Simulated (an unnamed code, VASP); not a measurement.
## Two plane-wave programs on Ni2F

```xyz
6
Lattice="3.3158 0.0000 0.0000 0.0000 3.3158 0.0000 0.0000 0.0000 5.0593" Properties=species:S:1:pos:R:3 pbc="T T T"
Ni    0.0000    0.0000    0.0000
Ni    1.6579    1.6579    0.0000
Ni    0.0000    1.6579    1.3660
Ni    1.6579    0.0000    3.6933
F     0.0000    1.6579    3.5415
F     1.6579    0.0000    1.5178
```

Alike in both runs: task relaxation of cell and atoms; functional PBE; k mesh 6 × 6 × 4; occupations gaussian, width 0.1 eV; collinear spin.

```csv
,VASP,unnamed code
version,VASP 6.6.1,unnamed code
potentials or method,"VASP PAW PBE potentials, release 64 (Ni, F)","scalar-relativistic, plane waves, PAW"
plane-wave cutoff (eV),600,420
valence electrons in the cell,54,86
```

|  | VASP | unnamed code | unnamed code less VASP |
| --- | --- | --- | --- |
| gap on the k mesh at the Fermi level, each at its own relaxed structure (eV) | none | none | - |
| net moment per atom (μB) | 0.68 | 0.69 | +0.014 |
| size of the moment on the site where the two differ most (μB) | 0.84 | 0.89 | +0.052 |
| relaxed volume (Å³/atom) | 11.69 | 11.80 | +0.116 |
| relaxed length of the cell vector where the two differ most in proportion (Å) | 6.176 | 6.209 | +0.0333 |

Site moments also hang on the region over which each program counts them. A gap of «none» marks a metal or a gap that the smearing closes. VASP's potentials hold 54 valence electrons a cell and the unnamed code's 86, so a difference there can come from the potentials and not from the codes.

Noted on VASP's run: the volume moved by over 15 %.

Cost of the runs:

- unnamed code: 264 s of wall time on 1 thread of an Arm Neoverse V2, started by `dft run input.yaml --threads 1 --pin off --max-ram 2560MiB --backend cpu --events-out ev --progress --plain --runs-dir out`.

Each run was timed once on a shared host, so it is rough. The unnamed code's time covers its whole relaxation, of 15 steps. The unnamed code was a development build. These times show the scale of the cost.
